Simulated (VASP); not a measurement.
## TaN: electric field gradients with PBE

Crystal: TaN.

```
Ta N
1.0
     0.00000    2.17900    2.17900
     2.17900    0.00000    2.17900
     2.17900    2.17900    0.00000
Ta N
1 1
Direct
  0.50000 0.50000 0.50000
  0.00000 0.00000 0.00000
```

```yaml
Program: VASP 6.6.1
Task: electric field gradients
Functional: PBE
Potentials_or_basis: VASP PAW PBE potentials, release 64 (Ta_sv_GW, N)
Cutoff: 520 eV
k_mesh: 9 × 9 × 9
Occupations: fermi-dirac, width 0.02 eV
Spin: non-collinear spin, zero start, spin-orbit coupling
Starting_moments: "[[0.0, 0.0, 0.0], [0.0, 0.0, 0.0]] μB"
Dipole_correction: no
Further_INCAR_settings: ALGO = Normal; EDIFF = 1e-08; NBANDS = 30
```

```json
{
  "Pressure": "14.5 GPa",
  "Net moment": "0.00 μB per cell",
  "Largest electric field gradient by atom": "under 0.05 V/Å² on every atom",
  "Valence electrons inside the program's atomic spheres": "Ta 11.72; N 3.79"
}
```

Moments on the atoms (μB; x, y, z):
```
Ta  0.00 0.00 0.00
N   0.00 0.00 0.00
```

Wall time 26 s on 1 thread of Intel(R) Xeon(R) 6975P-C (Granite Rapids), on a shared host, peak memory 0.22 GiB.

Caveat: the cell stands under pressure.
